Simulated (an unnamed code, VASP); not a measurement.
**One calculation of Ag, two programs**

The input POSCAR:

```
Ag
1.0
    2.6605412321      0.0000000000      0.0000000000
   -1.3302706160      2.3040962948      0.0000000000
    0.0000000000      0.0000000000      5.6553422000
Ag
2
Direct
    0.3333333333      0.6666666667      0.2500000000
    0.6666666667      0.3333333333      0.7500000000
```

INCAR.step1

```
SYSTEM = Ag
  PREC = Accurate
  ENCUT = 520
  ISMEAR = 0
  SIGMA = 0.15
  LREAL = .False.
  LASPH = .True.
  NELM = 80
  NBANDS = 18
  GGA = PE
  ALGO = Normal
  EDIFF = 1E-4
  LWAVE = .True.
  LCHARG = .False.
```

File INCAR.step2:

```
SYSTEM = Ag
  PREC = Accurate
  ENCUT = 520
  EDIFF = 1E-6
  ISMEAR = 0
  SIGMA = 0.15
  LREAL = .False.
  LASPH = .True.
  NELM = 80
  ALGO = Normal
  ISIF = 2
  LWAVE = .False.
  LCHARG = .False.
  METAGGA = R2SCAN
  LMIXTAU = .True.
  NBANDS = 18
  ISTART = 1
```

KPOINTS

```
Automatic mesh
0
Gamma
  24 24 14
  0 0 0
```

Input for the unnamed code:

```yaml
crystal:
  lattice:
    - [2.6605412321, 0.0, 0.0]
    - [-1.330270616, 2.3040962948, 0.0]
    - [0.0, 0.0, 5.6553422]
  atoms:
    - { symbol: Ag, position: [0.3333333333, 0.6666666667, 0.25] }
    - { symbol: Ag, position: [0.6666666667, 0.3333333333, 0.75] }
basis:
  ecutwfc: 500
kpoints:
  mp_grid: { grid: [24, 24, 14] }
hamiltonian:
  xc: r2scan
scf:
  occupations: { method: gaussian, width: 0.15 }
output:
  forces: true
  stress: true
  eigenvalues: true
```

Alike in both runs: task single point; functional r2SCAN; k mesh 24 × 24 × 14; occupations gaussian, width 0.15 eV; no spin polarisation.

|  | VASP | unnamed code |
| --- | --- | --- |
| version | VASP 6.6.1 | unnamed code |
| potentials or method | VASP PAW PBE potentials, release 64 (Ag) | scalar-relativistic, plane waves, PAW |
| plane-wave cutoff (eV) | 520 | 500 |
| valence electrons in the cell | 22 | 38 |

```csv
,VASP,unnamed code,unnamed code less VASP
gap on the k mesh at the Fermi level (eV),none,none,-
pressure (GPa),10.8,10.5,-0.31
"traceless stress, the component that is largest in VASP (GPa)",-21.00,-20.71,+0.295
```

VASP's potentials were made for PBE, not for r2SCAN. A gap of «none» marks a metal or a gap that the smearing closes. VASP's potentials hold 22 valence electrons a cell and the unnamed code's 38, so a difference there can come from the potentials and not from the codes.

Time and hardware:

|  | unnamed code | VASP |
| --- | --- | --- |
| wall time | 16 s | not given |
| run on | 1 thread | 1 core |
| processor | Intel Xeon 6975P-C (Granite Rapids) | Intel Xeon 6975P-C (Granite Rapids) |
| launch command | `dft run input.yaml --threads 1 --pin off --max-ram 2560MiB --backend cpu --events-out ev --progress --plain --runs-dir out` | `mpirun -np 1 vasp_std > vasp.out` |

Each run was timed once on a host shared with other jobs, which can slow it. A run may also have computed things that aren't shown. The unnamed code was a development build.
